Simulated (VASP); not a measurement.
A run of VASP 6.6.1 is set up as follows.

INCAR

```
SYSTEM = Ba2HN
  PREC = Accurate
  ENCUT = 520
  EDIFF = 1E-6
  ISMEAR = -1
  SIGMA = 0.05
  LREAL = .False.
  LASPH = .True.
  NELM = 120
  ALGO = Normal
  ISIF = 2
  LWAVE = .False.
  LCHARG = .False.
  GGA = PE
  NBANDS = 21
  GGA_COMPAT = .False.
```

File KPOINTS:

```
regular mesh
0
Gamma
  4 5 2
  0 0 0
```

File POSCAR:

```
Ba2HN
1.0
    4.0408180000      0.0308220000      0.0772200000
   -1.9937160000      3.4594200000     -0.1114610000
    0.1132250000     -2.4592810000      6.7991930000
N Ba H
1 2 1
Direct
    0.5384594076      0.0283616589      0.5011051140
    0.2401186559      0.4649721636      0.7289614076
    0.7634264347      0.5427058629      0.2834628682
    0.0241690624      1.0847588223      0.9888826465
```

Potentials or basis: VASP PAW PBE potentials, release 64 (N, Ba_sv, H).

The run is started by

```sh
$ cat potpaw_PBE.64/N/POTCAR potpaw_PBE.64/Ba_sv/POTCAR potpaw_PBE.64/H/POTCAR > POTCAR
$ mpirun -np 1 vasp_std > vasp.out
```

(1) What does it give for the largest force?

(2) Estimate the pressure.

(3) Predict the band gap on the k mesh.

Results:

(1) 0.474 eV/Å.

(2) 2.3 GPa.

(3) 1.01 eV (least direct gap 1.20 eV).

Caveat: the k points lie up to 0.47 Å⁻¹ apart; spin-orbit coupling is left out, which moves the levels of the heavy elements.

The PBE single point behind this (4 atoms in its input) needed 45 s on one MPI rank of Intel Xeon 8481C. The host was shared with other jobs.
